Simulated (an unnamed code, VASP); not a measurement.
# Si16O: VASP beside the unnamed code

```
CELL_PARAMETERS angstrom
0.00000 5.43000 5.43000
5.43000 0.00000 5.43000
5.43000 5.43000 0.00000
ATOMIC_POSITIONS crystal
Si 0.95420 0.01901 0.03134
Si 0.11097 0.12956 0.13276
Si 0.99919 0.99630 0.50607
Si 0.14062 0.06684 0.66219
Si 0.99978 0.50268 0.98966
Si 0.14822 0.64046 0.07348
Si 0.00648 0.50934 0.47063
Si 0.12378 0.62084 0.61424
Si 0.48468 0.98749 0.99053
Si 0.59713 0.11664 0.12196
Si 0.50862 0.01098 0.48039
Si 0.62637 0.12828 0.61670
Si 0.52450 0.47410 0.99873
Si 0.62708 0.61346 0.12746
Si 0.49842 0.50237 0.50104
Si 0.62301 0.63080 0.62181
O 0.27561 0.80285 0.81234
```

Alike in both runs: functional PBE; dispersion D3(BJ); k mesh 2 × 2 × 2; occupations gaussian, width 0.02 eV; collinear spin.

The unnamed code relaxed the structure, and its values are those at the end. VASP's run is a single point on that final structure, the one shown.

|  | VASP | unnamed code |
| --- | --- | --- |
| version | VASP 6.6.1 | unnamed code |
| potentials or method | VASP PAW PBE potentials, release 64 (Si, O) | scalar-relativistic, plane waves, PAW |
| plane-wave cutoff (eV) | 520 | 420 |
| valence electrons in the cell | 70 | 70 |

|  | VASP | unnamed code | unnamed code less VASP |
| --- | --- | --- | --- |
| rms of the force components (eV/Å) | 0.011 | 0.006 | -0.0045 |
| net moment per atom (μB) | 0.00 | 0.00 | 0.000 |

The unnamed code's warnings: dispersion switch in reach, relaxed geometry near dispersion switch, seeded moment not kept.

The k mesh is coarse, so the values compare programs but aren't converged.

Time and hardware:

|  | VASP | unnamed code |
| --- | --- | --- |
| wall time | not given | 39 s |
| run on | 1 core | 2 threads |
| processor | Intel Xeon Platinum 8488C (Sapphire Rapids) | AMD EPYC 9R45 (Zen 5) |
| launch command | `mpirun -np 1 vasp_std > vasp.out` | `dft run input.yaml --threads 2 --pin off --max-ram 5120MiB --backend cpu --events-out ev --progress --plain --runs-dir out` |

Each time is that of a single run on a host shared with other jobs, which can slow it. The unnamed code's time covers its whole relaxation, of 14 steps. The unnamed code was a development build. These times show the scale of the cost.
